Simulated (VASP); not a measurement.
# AlGe4As (an interface model): single point with PBEsol

System: AlGe4As (an interface model).

```
Al Ge As
1.0
     2.83705   -2.83705    0.00000
     0.00000    0.00000    5.67410
    -8.51376   -8.51376    0.00000
Al Ge As
2 8 2
Direct
  0.00080 0.99467 0.66788
  0.50570 0.52109 0.83146
  0.98138 0.99678 0.99877
  0.01382 0.25202 0.49548
  0.00583 0.00137 0.33901
  0.99369 0.25029 0.16330
  0.50982 0.49522 0.50340
  0.51638 0.77159 0.33026
  0.50062 0.49406 0.16703
  0.46880 0.76016 0.99924
  0.00823 0.25153 0.84122
  0.50333 0.73736 0.67324
```

| Item | Value |
| --- | --- |
| Program | VASP 6.6.1 |
| Task | single point |
| Functional | PBEsol |
| Potentials or basis | VASP PAW PBE potentials, release 64 (Al, Ge_d, As) |
| Cutoff | 520 eV |
| k mesh | 1 × 1 × 2 |
| Occupations | fermi-dirac, width 0.05 eV |
| Spin | no spin polarisation |
| Dipole correction | no |
| Further INCAR settings | ALGO = Normal; EDIFF = 1e-06; NBANDS = 76 |

The pressure is 10.0 GPa. The largest force is 2.516 eV/Å and the band gap on the k mesh is 0.25 eV.

Forces on the atoms (eV/Å):
```
Al  -0.200 -0.349 -0.240
Al  -0.650 -0.767 -2.307
Ge  -0.768  0.575 -0.420
Ge  -0.928 -0.629  0.370
Ge   1.253  0.209 -0.023
Ge   0.054 -0.634  0.429
Ge   0.342 -0.002 -0.104
Ge  -0.822  0.161 -0.450
Ge  -0.230  0.286 -0.112
Ge   0.020 -0.635 -0.006
As   1.107  0.655  1.350
As   0.821  1.128  1.512
```

Stress tensor (GPa, compression positive):
```
12.44 -1.68  0.22
-1.68 12.24  0.14
 0.22  0.14  5.32
```

Levels at points of the mesh, in eV from the valence-band top:
```tsv
k point	band 61	band 62	band 63	band 64	band 65	band 66	band 67	band 68
(0.00, 0.00, 0.00)	-0.81	-0.27	-0.21	0.00	0.25	0.54	0.66	1.18
(0.00, 0.00, 0.50)	-1.22	-0.89	-0.48	-0.31	0.63	0.87	1.25	1.52
```

Run time: 58 s on 1 thread of Oxide Virtual Turin-like Processor (shared host), peak memory 0.29 GiB.

Caveat: the k points lie up to 1.57 Å⁻¹ apart, too coarse for converged energies, forces and pressures; semilocal functionals underestimate gaps, and a narrow one can read as zero; the PAW data sets were made with another functional, which shifts forces and pressure a little.
